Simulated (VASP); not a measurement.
Crystal: Sn3TeS2.

```
Sn Te S
1.0
     6.69067    0.00000    0.00000
    -3.34534    5.79429    0.00000
     0.00000    0.00000    4.18666
Sn Te S
3 1 2
Direct
  0.50000 0.00000 0.50000
  0.50000 0.50000 0.50000
  0.00000 0.50000 0.50000
  0.00000 0.00000 0.00000
  0.33333 0.66667 0.00000
  0.66667 0.33333 0.00000
```

The cell was generated, and may not be a known phase.

* Program: VASP 6.6.1
* Task: relaxation of cell and atoms
* Functional: PBE
* Potentials or basis: VASP PAW PBE potentials, release 64 (Sn_d, Te, S)
* Cutoff: 500 eV
* k mesh: 2 × 2 × 3
* Occupations: gaussian, width 0.15 eV
* Spin: no spin polarisation

At the start: pressure 1.1 GPa; volume 27.05 Å³/atom.

Q: Where does the relaxation end?

A: Over 4 steps the energy falls by 63.9 meV/atom and the volume is 28.72 Å³/atom (+6.2 %); space group P6/mmm (No. 191, to 0.1 Å) before and after.

Step by step:
```csv
step,energy change (eV),largest force (eV/Å),pressure (GPa),volume (Å³)
1,0.0000,0.0000,1.08,162.31
2,-0.2471,0.0000,0.41,166.45
3,-0.3754,0.0000,0.27,171.05
4,-0.3836,0.0000,0.36,172.30
```

Final structure:
```xyz
6
Lattice="7.1755 0.0000 0.0000 -3.5877 6.2142 0.0000 0.0000 0.0000 3.8641" Properties=species:S:1:pos:R:3 pbc="T T T"
Sn    3.5877    0.0000    1.9320
Sn    1.7939    3.1071    1.9320
Sn   -1.7939    3.1071    1.9320
Te    0.0000    0.0000    3.8641
S     0.0000    4.1428    0.0000
S     3.5877    2.0714    3.8641
```

Caveat: the k points lie up to 0.54 Å⁻¹ apart in the final cell.

The PBE cell relaxation behind this (6 atoms in its input) needed 73 s (wall time) on one MPI rank of Intel Xeon 8481C. Command: `mpirun -np 1 vasp_std > vasp.out`. The host was shared with other jobs.
